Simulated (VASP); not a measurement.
Write the native input for VASP 6.6.1 that does the following.

```yaml
Task: single point
Functional: PBE
Potentials_or_basis: VASP PAW PBE potentials, release 64 (Hg, Se)
Cutoff: 500 eV
k_mesh: 4 × 4 × 4
Occupations: gaussian, width 0.1 eV
Spin: no spin polarisation
Dipole_correction: no
Further_INCAR_settings: ALGO = Normal; EDIFF = 1e-06; NBANDS = 26
```

The structure of HgSe4 lies in POSCAR:

```
HgSe4
1.0
    5.3471582900      0.0000000000      0.0000000000
    0.0000000000      5.3471582900      0.0000000000
    0.0000000000      0.0000000000      5.3471582900
Hg Se
1 4
Direct
    0.0000000000      0.0000000000      0.0000000000
    0.2500000000      0.2500000000      0.2500000000
    0.7500000000      0.7500000000      0.2500000000
    0.2500000000      0.7500000000      0.7500000000
    0.7500000000      0.2500000000      0.7500000000
```

The cell was generated, and may not be a known phase.

These files were run (other wordings do the same):

INCAR

```
SYSTEM = HgSe4
PREC = Accurate
ENCUT = 500
EDIFF = 1E-6
ISMEAR = 0
SIGMA = 0.1
LREAL = .FALSE.
LASPH = .TRUE.
NELM = 120
ALGO = Normal
ISIF = 2
LWAVE = .FALSE.
LCHARG = .FALSE.
GGA = PE
NBANDS = 26
GGA_COMPAT = .FALSE.
```

KPOINTS

```
regular mesh
0
G
  4 4 4
  0 0 0
```

Potentials or basis: VASP PAW PBE potentials, release 64 (Hg, Se).

Launch:

```bash
$ cat potpaw_PBE.64/Hg/POTCAR potpaw_PBE.64/Se/POTCAR > POTCAR
$ mpirun -np 1 vasp_std > vasp.out
```

It gave:

| Item | Value |
| --- | --- |
| Pressure | 6.6 GPa |
| Band gap on the k mesh | zero (bands 18 and 19 overlap by 0.69 eV) |

Caveat: the cell stands under pressure; semilocal functionals underestimate gaps, and a narrow one can read as zero; spin-orbit coupling is left out, which moves the levels of the heavy elements.

It took 34 s on 1 thread of Intel Xeon 8481C, on a shared host, peak memory 0.26 GiB.
